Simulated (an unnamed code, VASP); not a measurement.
**K in VASP and in the unnamed code**

```
K
1.0
    -2.61800    2.61800    2.61800
     2.61800   -2.61800    2.61800
     2.61800    2.61800   -2.61800
K
1
Direct
  0.00000 0.00000 0.00000
```

Alike in both runs: task single point; functional BLYP; k mesh 6 × 6 × 6; occupations gaussian, width 0.1 eV; no spin polarisation.

```csv
,VASP,unnamed code
version,VASP 6.6.1,unnamed code
potentials or method,"VASP PAW PBE potentials, release 64 (K_sv)","scalar-relativistic, plane waves, PAW"
plane-wave cutoff (eV),500,420
valence electrons in the cell,9,9
```

|  | VASP | unnamed code | unnamed code less VASP |
| --- | --- | --- | --- |
| gap on the k mesh at the Fermi level (eV) | none | none | - |
| pressure (GPa) | 0.2 | 0.2 | +0.01 |

VASP's potentials were made for PBE, not for BLYP. A gap of «none» marks a metal or a gap that the smearing closes.

Cost of the runs:

- unnamed code: 1.8 s of wall time on 1 thread (processor not recorded), started by `dft run input.yaml --threads 1 --pin off --max-ram 1331MiB --backend cpu --events-out ev --progress --plain --runs-dir out`.

Each run was timed once on a host shared with other jobs, which can slow it. A time includes anything else that the run computed. The unnamed code was a development build. These times show the scale of the cost.
